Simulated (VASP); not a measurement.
# Si16H6O in VASP: a series of runs, part 2 of 2

VASP 6.6.1. The steps go on from the part before.

**4. Single point, PBEsol**

INCAR

```
SYSTEM = Si16H6O
PREC = Accurate
ENCUT = 520
EDIFF = 1E-6
ISMEAR = -1
SIGMA = 0.02
LREAL = Auto
LASPH = .True.
NELM = 100
ALGO = Normal
ISIF = 2
LWAVE = .False.
LCHARG = .False.
GGA = PS
NBANDS = 55
```

KPOINTS

```
Automatic mesh
0
Gamma
  2 2 1
  0 0 0
```

POSCAR

```
Si16H6O
1.0
    7.6791800000      0.0000000000      0.0000000000
    3.8395900000      6.6503650000      0.0000000000
    0.0000000000      0.0000000000     18.4187650000
H Si O
6 16 1
Direct
    0.1666668792      0.1666675438      0.0542924566
    0.6666681814      0.1666675438      0.0542924566
    0.1666662146      0.6666701752      0.0542924566
    0.6666675168      0.6666701752      0.0542924566
    0.6896072229      0.2806763238      0.4204733596
    0.6841025944      0.4721996462      0.4355069409
    0.1666668792      0.1666675438      0.1357311416
    0.6666681814      0.1666675438      0.1357311416
    0.1666662146      0.6666701752      0.1357311416
    0.6666675168      0.6666701752      0.1357311416
   -0.1668249780      0.3419060458      0.1709832337
    0.3357343673      0.3400715600      0.1774494653
   -0.1723434315      0.8415628315      0.1703860167
    0.3240705322      0.8435025747      0.1789045031
   -0.1952720593      0.3406429572      0.2926797752
    0.2734844680      0.3215612978      0.3021483797
   -0.1861666844      0.7946180398      0.3031690778
    0.2670262862      0.8053091823      0.3131860361
   -0.0830040983      0.0066161782      0.3560336429
    0.4704908850     -0.0336973986      0.3179583430
   -0.0558985057      0.4903790995      0.3687380777
    0.4642986489      0.4703801972      0.3269600323
    0.5898004002      0.4146840061      0.4270210299
```

Potentials or basis: VASP PAW PBE potentials, release 64 (H, Si, O).

On the command line:

```
$ cat potpaw_PBE.64/H/POTCAR potpaw_PBE.64/Si/POTCAR potpaw_PBE.64/O/POTCAR > POTCAR
$ mpirun -np 1 vasp_std > vasp.out
```

OUTCAR:

```text
SYSTEM = Si16H6O
   PREC = Accurate
   ENCUT = 520
   EDIFF = 1E-6
   ISMEAR = -1
   LREAL = Auto
   LASPH = .True.
   NELM = 100
   ISIF = 2
   GGA = PS

 ion  position               nearest neighbor table
   1  0.167  0.167  0.054-   7 1.50
   2  0.667  0.167  0.054-   8 1.50
   3  0.167  0.667  0.054-   9 1.50
   4  0.667  0.667  0.054-  10 1.50
   5  0.690  0.281  0.420-  23 0.93
   6  0.684  0.472  0.436-  23 1.03
   7  0.167  0.167  0.136-   1 1.50  14 2.29  11 2.31  12 2.40
   8  0.667  0.167  0.136-   2 1.50  13 2.25  12 2.33  11 2.36
   9  0.167  0.667  0.136-   3 1.50  12 2.30  13 2.34  14 2.36
  10  0.667  0.667  0.136-   4 1.50  11 2.26  13 2.32  14 2.41
  11  0.833  0.342  0.171-  15 2.25  10 2.26   7 2.31   8 2.36
  12  0.336  0.340  0.177-   9 2.30   8 2.33  16 2.36   7 2.40
  13  0.828  0.842  0.170-   8 2.25  10 2.32   9 2.34  17 2.48
  14  0.324  0.844  0.179-   7 2.29   9 2.36  10 2.41  18 2.55  20 3.13
  15  0.805  0.341  0.293-  11 2.25  22 2.37  21 2.38  19 2.54
  16  0.273  0.322  0.302-  22 2.31  12 2.36  20 2.39  21 2.51
  17  0.814  0.795  0.303-  20 2.30  19 2.35  21 2.36  13 2.48
  18  0.267  0.805  0.313-  22 2.25  20 2.43  19 2.47  14 2.55
  19  0.917  0.007  0.356-  17 2.35  18 2.47  15 2.54
  20  0.470  0.966  0.318-  17 2.30  16 2.39  18 2.43  14 3.13
  21  0.944  0.490  0.369-  17 2.36  15 2.38  16 2.51
  22  0.464  0.470  0.327-  23 2.02  18 2.25  16 2.31  15 2.37
  23  0.590  0.415  0.427-   5 0.93   6 1.03  22 2.02

  LATTYP: Found a hexagonal cell.
 ALAT       =     7.6791800344
 C/A-ratio  =     2.3985327753

  Lattice vectors:

 A1 = (  -3.8395900000,  -6.6503650000,   0.0000000000)
 A2 = (   7.6791800000,   0.0000000000,   0.0000000000)
 A3 = (   0.0000000000,   0.0000000000,  18.4187650000)

Analysis of symmetry for initial positions (statically):
=====================================================================
 Subroutine PRICEL returns:
 Original cell was already a primitive cell.

 Routine SETGRP: Setting up the symmetry group for a
[... 165 lines left out ...]
   LORBIT       =      0    0 simple, 1 ext, 2 COOP (PROOUT), +10 PAW based schemes
   GGA     = PS    functional components
   LHFCALC =     F    Hartree Fock is set to
   AEXX    =    0.0000 exact exchange contribution
   IVDW    =     0    specifies the selected vdW correction
   LEPSILON=     F    determine dielectric tensor
   LRPA    =     F    only Hartree local field effects (RPA)
 non-spin polarized calculation
  energy-cutoff  :      520.00
  volume of cell :      940.63
 maximum number of plane-waves:     25382
 NGX is ok and might be reduce to    60

 number of electron      76.0000002 magnetization

 Free energy of the ion-electron system (eV)
  ---------------------------------------------------
  ext. energy  EPLUGINS =         0.00000000
  ---------------------------------------------------
  free energy    TOTEN  =      -112.79439777 eV

  energy without entropy =     -112.79401931  energy(sigma->0) =     -112.79420854

 E-fermi :  -0.7321     XC(G=0):  -4.3184

 val. band max:       -0.8509746198   @ k =   0.5000   0.5000   0.0000
 cond. band min:      -0.6137567092   @ k =   0.0000   0.0000   0.0000
 fundamental gap:      0.2372179106
 Fermi energy:        -0.7320588326

 k-point     1 :       0.0000    0.0000    0.0000
  band No.  band energies     occupation
      1     -23.9756      2.00000
      2     -12.5296      2.00000
      3     -11.3288      2.00000
      4     -11.0966      2.00000
      5     -10.4431      2.00000
      6     -10.2782      2.00000
[... 201 lines left out ...]
     49       2.4944      0.00000
     50       2.5968      0.00000
 [bands above 50 left out]

------------------------ aborting loop because EDIFF is reached ----------------------------------------

  FORCE on cell =-STRESS in cart. coord.  units (eV):
  Direction    XX          YY          ZZ          XY          YZ          ZX
  --------------------------------------------------------------------------------------
  -------------------------------------------------------------------------------------
  Total       -5.3496811      7.3997080      0.1657549     -0.9336583     -0.4504039      1.6311546
  in kB       -9.1120824     12.6038820      0.2823294     -1.5902950     -0.7671705      2.7783367
  external PRESSURE =       1.2580430 kB  Pullay stress =       0.0000000 kB

 VOLUME and BASIS-vectors are now :
 -----------------------------------------------------------------------------
  energy-cutoff  :      520.00
  volume of cell :      940.63
      direct lattice vectors                 reciprocal lattice vectors
     7.679180000  0.000000000  0.000000000     0.130222237 -0.075183843  0.000000000
     3.839590000  6.650365000  0.000000000     0.000000000  0.150367687  0.000000000
     0.000000000  0.000000000 18.418765000     0.000000000  0.000000000  0.054292457

 POSITION                                       TOTAL-FORCE (eV/Angst)
 -----------------------------------------------------------------------------------
      1.91980      1.10840      1.00000         0.058661     -0.166430     -0.152987
      5.75940      1.10840      1.00000        -0.233734      0.008690     -0.185305
      3.83960      4.43360      1.00000         0.123390     -0.022728     -0.172883
      7.67920      4.43360      1.00000        -0.238462      0.069556     -0.248413
      6.37330      1.86660      7.74460         0.684308     -4.085296     -0.235695
      7.06640      3.14030      8.02150        -0.611363      0.217389     -0.320391
[... 15 lines left out ...]
      5.37150      3.12820      6.02220         1.150689     -0.927018      0.466438
      6.12140      2.75780      7.86520        -0.814745      4.032845      0.643934
 -----------------------------------------------------------------------------------
    total drift:                                0.003135     -0.004344     -0.006524

  FREE ENERGIE OF THE ION-ELECTRON SYSTEM (eV)
  ---------------------------------------------------
  free  energy   TOTEN  =      -112.7943977716 eV

  energy  without entropy=     -112.7940193132  energy(sigma->0) =     -112.79420854
```

OSZICAR:

```text
N       E                     dE             d eps       ncg     rms          rms(c)
DAV:   1     0.382264282780E+03    0.38226E+03   -0.24873E+04   440   0.101E+03
DAV:   2    -0.615595936331E+02   -0.44382E+03   -0.42445E+03   585   0.189E+02
DAV:   3    -0.115116349518E+03   -0.53557E+02   -0.52808E+02   552   0.660E+01
[... 16 lines left out ...]
DAV:  20    -0.112794351051E+03   -0.96843E-04   -0.53334E-06   456   0.484E-03    0.157E-03
DAV:  21    -0.112794388470E+03   -0.37419E-04   -0.25972E-06   448   0.324E-03    0.765E-04
DAV:  22    -0.112794395363E+03   -0.68939E-05   -0.49074E-07   392   0.226E-03    0.403E-04
DAV:  23    -0.112794397140E+03   -0.17765E-05   -0.11403E-07   360   0.101E-03    0.211E-04
DAV:  24    -0.112794397772E+03   -0.63166E-06   -0.48400E-08   328   0.644E-04
   1 F= -.11279440E+03 E0= -.11279421E+03  d E =-.378458E-03
```

stdout:

```text
POSCAR found type information on POSCAR H SiO
 POSCAR found :  3 types and      23 ions
 scaLAPACK will be used
 -----------------------------------------------------------------------------
|                                                                             |
|                                                                             |
|     You enforced a specific xc type in the INCAR file but a different       |
|     I HOPE YOU KNOW WHAT YOU ARE DOING!                                     |
|                                                                             |
 -----------------------------------------------------------------------------

 LDA part: xc-table for (Slater+PW92), standard interpolation
 POSCAR, INCAR and KPOINTS ok, starting setup
 FFT: planning ... GRIDC
 FFT: planning ... GRID_SOFT
 FFT: planning ... GRID
 WAVECAR not read
 entering main loop
```

It took 4.4 min on 1 thread of Intel Xeon 6975P-C (Granite Rapids), shared host; peak memory 0.97 GiB.

What came out:

```
Free energy            : -112.7944 eV
Largest force          : 4.164 eV/Å
Band gap on the k mesh : 0.24 eV (least direct gap 0.42 eV)
```

Forces on the atoms (eV/Å):
```
H    0.059 -0.166 -0.153
H   -0.234  0.009 -0.185
H    0.123 -0.023 -0.173
H   -0.238  0.070 -0.248
H    0.684 -4.085 -0.236
H   -0.611  0.217 -0.320
Si   0.480  0.810 -0.136
Si   0.462  0.892 -0.186
Si  -0.088  0.534 -0.066
Si  -0.275  0.960 -0.471
Si  -0.390 -0.820 -0.025
Si  -0.702 -0.454 -0.034
Si  -0.202 -1.215  1.423
Si   0.537 -0.837  0.761
Si  -0.299 -1.039  0.376
Si  -0.547 -0.239  0.863
Si   0.106  0.279 -0.849
Si   0.075  2.240 -0.004
Si   1.099  0.196 -0.278
Si  -0.981 -0.180 -0.655
Si   0.607 -0.255 -0.514
Si   1.151 -0.927  0.466
O   -0.815  4.033  0.644
```

Levels at points of the mesh, in eV from the valence-band top:
```tsv
k point	band 34	band 35	band 36	band 37	band 38	band 39	band 40	band 41	band 42	band 43
(0.00, 0.00, 0.00)	-0.82	-0.75	-0.44	-0.39	-0.24	0.24	0.65	0.83	1.06	1.33
(0.50, 0.00, 0.00)	-1.86	-1.30	-0.84	-0.63	-0.07	0.35	0.99	1.37	1.97	2.00
(0.50, 0.50, 0.00)	-1.90	-1.07	-0.99	-0.72	0.00	0.51	1.21	1.54	1.76	1.95
(0.00, 0.50, 0.00)	-1.76	-1.18	-0.99	-0.62	-0.12	0.46	1.18	1.74	1.77	2.06
```

Caveat: the k points lie up to 0.47 Å⁻¹ apart; there is no dipole correction, which matters where the two faces differ; the PAW data sets were made with another functional, which shifts forces and pressure a little.

**5. Single point, PBEsol**

INCAR

```
SYSTEM = Si16H6O
PREC     = Accurate       ! precision mode
ENCUT    = 520            ! plane-wave cutoff, eV
EDIFF    = 1E-6           ! SCF threshold, eV
ISMEAR   = -1             ! smearing method
SIGMA    = 0.02           ! smearing width, eV
LREAL    = Auto         
LASPH    = .TRUE.         ! aspherical terms in the spheres
NELM     = 100            ! most SCF steps
ALGO     = Normal         ! electronic algorithm
ISIF     = 2              ! what is computed and relaxed
LWAVE    = .FALSE.        ! write WAVECAR
LCHARG   = .FALSE.        ! write CHGCAR
GGA      = PS             ! functional
NBANDS   = 55             ! bands
```

KPOINTS

```
regular mesh
0
G
  2 2 1
  0 0 0
```

POSCAR

```
Si16H6O
1.0
    7.6791800000      0.0000000000      0.0000000000
    3.8395900000      6.6503650000      0.0000000000
    0.0000000000      0.0000000000     18.4187650000
H Si O
6 16 1
Direct
    0.1666668792      0.1666675438      0.0542924566
    0.6666681814      0.1666675438      0.0542924566
    0.1666662146      0.6666701752      0.0542924566
    0.6666675168      0.6666701752      0.0542924566
    0.6961853442      0.2850219499      0.4230413928
    0.6296395503      0.5306776395      0.4250284968
    0.1666668792      0.1666675438      0.1357311416
    0.6666681814      0.1666675438      0.1357311416
    0.1666662146      0.6666701752      0.1357311416
    0.6666675168      0.6666701752      0.1357311416
   -0.1701515413      0.3212906359      0.1634582992
    0.3327936590      0.3338162642      0.1776340596
   -0.1700663064      0.8422695596      0.1727423093
    0.3308076475      0.8513066576      0.1805441353
   -0.1868830973      0.3470185471      0.2951229358
    0.2821897418      0.3272000860      0.3038477335
   -0.2029766527      0.8156845527      0.3021538089
    0.2620427234      0.8284808428      0.3086363282
   -0.0837791687      0.0235325430      0.3472871281
    0.4735250037     -0.0213522115      0.3131751776
   -0.0272544509      0.4804397954      0.3616746291
    0.4622415327      0.4706658958      0.3346261272
    0.5746071634      0.4371790120      0.4303111528
```

On the command line:

```
$ cat potpaw_PBE.64/H/POTCAR potpaw_PBE.64/Si/POTCAR potpaw_PBE.64/O/POTCAR > POTCAR
$ mpirun -np 1 vasp_std > vasp.out
```

It took 6.1 min on 1 thread of Intel Xeon 6975P-C (Granite Rapids), shared host; peak memory 0.96 GiB.

It converged, with:

```
Free energy            : -112.5892 eV
Largest force          : 3.084 eV/Å
Band gap on the k mesh : 0.13 eV (least direct gap 0.26 eV)
```

Forces in eV/Å, atoms in the order of the input:
```
H    0.203 -0.208 -0.170
H   -0.284 -0.058 -0.235
H    0.068  0.008 -0.162
H   -0.208  0.253 -0.251
H    0.265  0.691  0.292
H    0.235 -0.573  0.393
Si   0.119  0.795 -0.494
Si  -1.489 -0.212 -0.783
Si   0.430  0.448  0.282
Si  -0.006 -0.057 -0.222
Si   1.430  1.718  2.125
Si   0.003  0.303 -0.035
Si  -0.336 -1.136  0.893
Si  -0.179 -1.517  0.294
Si  -1.227 -0.878 -1.622
Si  -0.673 -0.634 -0.185
Si   1.846 -1.429 -0.450
Si   0.201  0.265  0.630
Si   0.686  0.145  0.383
Si  -2.428  0.264 -0.182
Si  -0.155  1.211  0.397
Si   2.122  0.950 -0.429
O   -0.623 -0.349 -0.469
```

Levels at points of the mesh, in eV from the valence-band top:
```csv
k point,band 36,band 37,band 38,band 39,band 40,band 41
"(0.00, 0.00, 0.00)",-0.56,-0.54,-0.22,0.13,0.64,0.80
"(0.50, 0.00, 0.00)",-0.96,-0.58,-0.05,0.22,0.93,1.37
"(0.50, 0.50, 0.00)",-1.01,-0.54,0.00,0.35,1.28,1.47
"(0.00, 0.50, 0.00)",-1.13,-0.47,-0.20,0.37,0.98,1.63
```

Caveat: the k points lie up to 0.47 Å⁻¹ apart; there is no dipole correction, which matters where the two faces differ; the PAW data sets were made with another functional, which shifts forces and pressure a little.

**6. Single point, PBEsol**

INCAR

```
SYSTEM = Si16H6O
  PREC = Accurate
  ENCUT = 520
  EDIFF = 1E-6
  ISMEAR = -1
  SIGMA = 0.02
  LREAL = Auto
  LASPH = .True.
  NELM = 100
  ALGO = Normal
  ISIF = 2
  LWAVE = .False.
  LCHARG = .True.
  GGA = PS
  LELF = .True.
  LVHAR = .True.
  NBANDS = 55
```

KPOINTS

```
regular mesh
0
Gamma
  2 2 1
  0 0 0
```

POSCAR

```
Si16H6O
1.0
    7.6791800000      0.0000000000      0.0000000000
    3.8395900000      6.6503650000      0.0000000000
    0.0000000000      0.0000000000     18.4187650000
H Si O
6 16 1
Direct
    0.1666668792      0.1666675438      0.0542924566
    0.6666681814      0.1666675438      0.0542924566
    0.1666662146      0.6666701752      0.0542924566
    0.6666675168      0.6666701752      0.0542924566
    0.6813179834      0.2904051131      0.4441177245
    0.6393638456      0.5287830066      0.4400946535
    0.1666668792      0.1666675438      0.1357311416
    0.6666681814      0.1666675438      0.1357311416
    0.1666662146      0.6666701752      0.1357311416
    0.6666675168      0.6666701752      0.1357311416
   -0.1789670213      0.3454847967      0.1749520123
    0.3501632237      0.3313201606      0.1783235738
   -0.1674319868      0.8143162067      0.1806635787
    0.3461985187      0.8483143406      0.1778077955
   -0.2042933454      0.3295157484      0.2953889688
    0.2639032573      0.2941041582      0.2999115304
   -0.1699075367      0.7935353924      0.3055579459
    0.2449413049      0.8291123871      0.3128277059
   -0.0802467523      0.0170667324      0.3559359164
    0.4566287150     -0.0458471076      0.3078110829
   -0.0635189446      0.4861387307      0.3587482657
    0.4643723760      0.4795826996      0.3284585041
    0.5754927702      0.4436899328      0.4400132148
```

Potentials or basis: VASP PAW PBE potentials, release 64 (H, Si, O).

On the command line:

```
$ cat potpaw_PBE.64/H/POTCAR potpaw_PBE.64/Si/POTCAR potpaw_PBE.64/O/POTCAR > POTCAR
$ mpirun -np 1 vasp_std > vasp.out
```

Wall time 5.8 min (1 thread of Intel Xeon 6975P-C (Granite Rapids), shared host); peak memory 0.97 GiB.

The run converged. Its results:

```
Free energy            : -112.5456 eV
Largest force          : 2.158 eV/Å
Band gap on the k mesh : 0.37 eV (least direct gap 0.42 eV)
```

Forces on the atoms (eV/Å):
```
H   -0.066 -0.099 -0.161
H   -0.229 -0.061 -0.178
H    0.115  0.083 -0.149
H   -0.114  0.058 -0.170
H    0.243  1.599 -0.285
H    0.380 -0.657  0.112
Si   0.339  1.539 -0.013
Si   0.753 -1.340  0.040
Si   0.323  0.020  0.780
Si   0.034 -0.099 -0.915
Si   0.216 -1.377 -0.626
Si  -1.636  0.600  0.025
Si   1.293  1.349 -0.315
Si  -1.251 -0.565  1.090
Si   0.106 -0.340 -0.154
Si   1.110  1.739  0.633
Si  -1.097  0.724 -0.636
Si   0.175 -0.233 -0.001
Si   0.007 -0.030  0.540
Si   0.819 -0.743 -0.405
Si   1.015 -0.573  0.738
Si  -1.534 -0.805  0.596
O   -1.001 -0.788 -0.545
```

Levels at points of the mesh, in eV from the valence-band top:
| k point | band 34 | band 35 | band 36 | band 37 | band 38 | band 39 | band 40 | band 41 | band 42 | band 43 |
| --- | --- | --- | --- | --- | --- | --- | --- | --- | --- | --- |
| (0.00, 0.00, 0.00) | -0.72 | -0.59 | -0.44 | -0.22 | -0.05 | 0.37 | 0.73 | 0.95 | 1.21 | 1.45 |
| (0.50, 0.00, 0.00) | -1.70 | -0.98 | -0.86 | -0.36 | -0.08 | 0.57 | 1.18 | 1.52 | 2.01 | 2.20 |
| (0.50, 0.50, 0.00) | -1.48 | -1.16 | -0.72 | -0.30 | -0.03 | 0.79 | 1.20 | 1.70 | 1.85 | 2.05 |
| (0.00, 0.50, 0.00) | -1.54 | -1.04 | -0.86 | -0.39 | 0.00 | 0.74 | 1.31 | 1.70 | 1.80 | 2.06 |

Caveat: the k points lie up to 0.47 Å⁻¹ apart; the atoms stand as in a frame of molecular dynamics; there is no dipole correction, which matters where the two faces differ; the PAW data sets were made with another functional, which shifts forces and pressure a little.

**7. Overview**

```tsv
cell	gap on the mesh (eV)	largest force (eV/Å)
as given, atomic positions A	0.58	0.47
as given, atomic positions B	0.48	2.04
as given, atomic positions C	0.24	4.16
as given, atomic positions D	0.13	3.08
as given, atomic positions E	0.37	2.16
```

Alike in all rows: task single point; level PBEsol; potentials or basis VASP PAW PBE potentials, release 64 (H, Si, O); no spin polarisation; k mesh 2 × 2 × 1; cutoff (eV) 520; smearing fermi-dirac 0.02 eV.

Caveats: all runs use coarse meshes; there is no dipole correction, which matters where the two faces differ; the PAW data sets were made with another functional, which shifts forces and pressure a little; the atoms stand as in a frame of molecular dynamics (at least some runs).

Absolute energies hang on the potentials; compare differences alone.
